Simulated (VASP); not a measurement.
Set up this calculation in VASP 6.6.1, as the native input.

* Task: single point
* Functional: PBE
* Potentials or basis: VASP PAW PBE potentials, release 64 (Zn, S)
* Cutoff: 500 eV
* k mesh: 3 × 3 × 3
* Occupations: gaussian, width 0.2 eV
* Spin: no spin polarisation
* Dipole correction: no
* Further INCAR settings: ALGO = Normal; EDIFF = 1e-06; NBANDS = 37

The structure of ZnS7 lies in POSCAR:

```
ZnS7
1.0
    0.0000000000      4.0586667711      4.0586667711
    4.0586667711      0.0000000000      4.0586667711
    4.0586667711      4.0586667711      0.0000000000
Zn S
1 7
Direct
    0.0000000000      0.0000000000      0.0000000000
    0.0000000000      0.5000000000      0.5000000000
    0.5000000000      0.5000000000      0.0000000000
    0.5000000000      0.0000000000      0.5000000000
    0.5000000000      0.0000000000      0.0000000000
    0.0000000000      0.5000000000      0.0000000000
    0.5000000000      0.5000000000      0.5000000000
    0.0000000000      0.0000000000      0.5000000000
```

The input as run:

INCAR

```
PREC = Accurate ; ENCUT = 500
EDIFF = 1E-6 ; ISMEAR = 0
SIGMA = 0.2 ; LREAL = F
LASPH = T ; NELM = 120
ALGO = Normal ; ISIF = 2
LWAVE = F ; LCHARG = T
GGA = PE ; LELF = T
LVHAR = T ; NBANDS = 37
GGA_COMPAT = F
```

KPOINTS

```
regular mesh
0
Gamma
  3 3 3
```

Potentials or basis: VASP PAW PBE potentials, release 64 (Zn, S).

Command:

```bash
$ cat potpaw_PBE.64/Zn/POTCAR potpaw_PBE.64/S/POTCAR > POTCAR
$ mpirun -np 1 vasp_std > vasp.out
```

Results of the run:

```yaml
Pressure: -0.6 GPa
Band_gap_on_the_k_mesh: zero (bands 27 and 28 overlap by 1.61 eV)
```

Caveat: the k points lie up to 0.45 Å⁻¹ apart, too coarse for converged energies and pressures of a metal.

Wall time 36 s on 1 thread of Intel Xeon 8481C, on a shared host, peak memory 0.24 GiB.
